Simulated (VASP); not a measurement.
Crystal: ZrO2.

```
CELL_PARAMETERS angstrom
3.62107 0.00000 0.00000
0.00000 3.62107 0.00000
0.00000 0.00000 5.28246
ATOMIC_POSITIONS crystal
Zr 0.00000 0.00000 0.00000
Zr 0.50000 0.50000 0.50000
O 0.00000 0.50000 0.19279
O 0.00000 0.50000 0.69279
O 0.50000 0.00000 0.30721
O 0.50000 0.00000 0.80721
```

| Quantity | Value |
| --- | --- |
| Program | VASP 6.6.1 |
| Task | relaxation of cell and atoms |
| Functional | LDA |
| Potentials or basis | VASP PAW LDA potentials, release 64 (Zr_sv, O) |
| Cutoff | 600 eV |
| k mesh | 6 × 6 × 6 |
| Occupations | gaussian, width 0.02 eV |
| Spin | no spin polarisation |

At the start: pressure -11.6 GPa; volume 11.54 Å³/atom.

Problem. How do energy, volume and symmetry change on relaxing?

Solution. Over 18 steps the energy falls by 29.2 meV/atom and the volume is 10.79 Å³/atom (-6.5 %); space group P4_2/nmc (No. 137, to 0.1 Å) before and after.

Step by step:
```csv
step,energy change (eV),largest force (eV/Å),pressure (GPa),volume (Å³)
1,0.0000,0.0147,-11.60,69.26
2,0.1776,0.8103,22.22,61.22
3,-0.1273,0.2823,-0.27,65.96
4,-0.1273,0.2887,-0.01,65.90
5,-0.1426,0.2489,0.02,65.66
6,-0.1620,0.1485,0.53,64.95
7,-0.1722,0.0595,-0.36,65.01
8,-0.1742,0.0047,-0.92,65.04
9,-0.1745,0.0157,0.82,64.58
10,-0.1751,0.0109,0.05,64.78
11,-0.1751,0.0105,0.01,64.80
12,-0.1751,0.0104,-0.01,64.80
13,-0.1750,0.0120,0.03,64.78
14,-0.1750,0.0129,0.06,64.77
15,-0.1750,0.0086,-0.06,64.79
16,-0.1750,0.0069,-0.11,64.80
17,-0.1751,0.0056,-0.09,64.79
18,-0.1751,0.0008,-0.01,64.75
```

Final structure:
```xyz
6
Lattice="3.5598 0.0000 0.0000 0.0000 3.5598 0.0000 0.0000 0.0000 5.1099" Properties=species:S:1:pos:R:3 pbc="T T T"
Zr    0.0000    0.0000    0.0000
Zr    1.7799    1.7799    2.5550
O     0.0000    1.7799    1.0644
O     0.0000    1.7799    3.6194
O     1.7799    0.0000    1.4906
O     1.7799    0.0000    4.0455
```

Run time: the LDA cell relaxation behind this (6 atoms in its input) took 16 min of wall time on one MPI rank of Intel Xeon 8259CL. The command was `mpirun -np 1 vasp_std > vasp.out`. The host was shared with other jobs.
